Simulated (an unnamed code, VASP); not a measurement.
## One calculation of MgO, two programs

File POSCAR:

```
MgO
1.0
    3.3077869865      0.0000000000      0.0000000000
   -1.6538934933      2.8646275606      0.0000000000
    0.0000000000      0.0000000000      4.9828816700
Mg O
2 2
Direct
    0.6666666667      0.3333333333      0.5021597400
    0.3333333333      0.6666666667      0.0021597400
    0.6666666667      0.3333333333      0.9024402600
    0.3333333333      0.6666666667      0.4024402600
```

The input INCAR.step1:

```
SYSTEM = MgO
PREC = Accurate
ENCUT = 520
EDIFF = 1E-5
ISMEAR = -1
SIGMA = 0.05
LREAL = .False.
LASPH = .True.
NELM = 100
ALGO = Normal
ISIF = 2
LWAVE = .True.
LCHARG = .False.
GGA = PE
NBANDS = 16
```

Contents of INCAR.step2:

```
SYSTEM = MgO
PREC = Accurate
ENCUT = 520
EDIFF = 1E-7
ISMEAR = -1
SIGMA = 0.05
LREAL = .False.
LASPH = .True.
NELM = 100
ALGO = Normal
ISIF = 2
LWAVE = .False.
LCHARG = .False.
GGA = PE
LHFCALC = .True.
AEXX = 0.25
PRECFOCK = Normal
ISTART = 1
NBANDS = 16
```

Contents of KPOINTS:

```
regular mesh
0
Gamma
  6 6 4
  0 0 0
```

input

```
crystal:
  lattice:
    - [3.3077869865, 0.0, 0.0]
    - [-1.6538934933, 2.8646275606, 0.0]
    - [0.0, 0.0, 4.98288167]
  atoms:
    - { symbol: Mg, position: [0.6666666667, 0.3333333333, 0.50215974] }
    - { symbol: Mg, position: [0.3333333333, 0.6666666667, 0.00215974] }
    - { symbol: O, position: [0.6666666667, 0.3333333333, 0.90244026] }
    - { symbol: O, position: [0.3333333333, 0.6666666667, 0.40244026] }
hamiltonian:
  xc: pbe0
  pseudopotentials: { kind: paw }
kpoints:
  mp_grid: { grid: [6, 6, 4] }
  band_path:
    path:
      - [[0.0, 0.0, 0.0], [0.5, 0.0, 0.0], [0.3333333333, 0.3333333333, 0.0], [0.0, 0.0, 0.0], [0.0, 0.0, 0.5], [0.5, 0.0, 0.5], [0.3333333333, 0.3333333333, 0.5], [0.0, 0.0, 0.5]]
      - [[0.5, 0.0, 0.5], [0.5, 0.0, 0.0]]
      - [[0.3333333333, 0.3333333333, 0.0], [0.3333333333, 0.3333333333, 0.5]]
    npoints: 4
scf:
  occupations: { method: fermi_dirac, width: 0.05 }
  n_extra_bands: 10
output:
  forces: true
  stress: true
  eigenvalues: true
  fatbands: false
  write_density: true
  write_potential: true
  elf: true
  volumetric_format: npy
```

Alike in both runs: functional PBE0; k mesh 6 × 6 × 4; occupations fermi-dirac, width 0.05 eV; no spin polarisation.

```csv
,VASP,unnamed code
version,VASP 6.6.1,unnamed code
potentials or method,"VASP PAW PBE potentials, release 64 (Mg, O)",unnamed-code PAW
plane-wave cutoff (eV),520,420
valence electrons in the cell,16,32
task,single point,band structure
```

|  | VASP | unnamed code | unnamed code less VASP |
| --- | --- | --- | --- |
| gap on the k mesh at the Fermi level (eV) | 5.77 | 5.79 | +0.015 |
| least direct gap on the mesh (eV) | 5.77 | 5.79 | +0.015 |
| pressure (GPa) | -0.7 | -0.6 | +0.15 |
| traceless stress, the component that is largest in VASP (GPa) | 0.35 | 0.32 | -0.029 |
| rms of the force components (eV/Å) | 0.018 | 0.018 | +0.0001 |

Atom by atom the forces differ by 0.000 eV/Å (rms over components). VASP's potentials hold 16 valence electrons a cell and the unnamed code's 32, so a difference there can come from the potentials and not from the codes.

How long it took:

- unnamed code: 24 s of wall time on 1 NVIDIA H100 GPU, with 2 threads of an AMD EPYC 7R13 (Zen 3).

Each run was timed once on a host shared with other jobs, which can slow it. A run may also have computed things that aren't shown. The unnamed code was a development build.
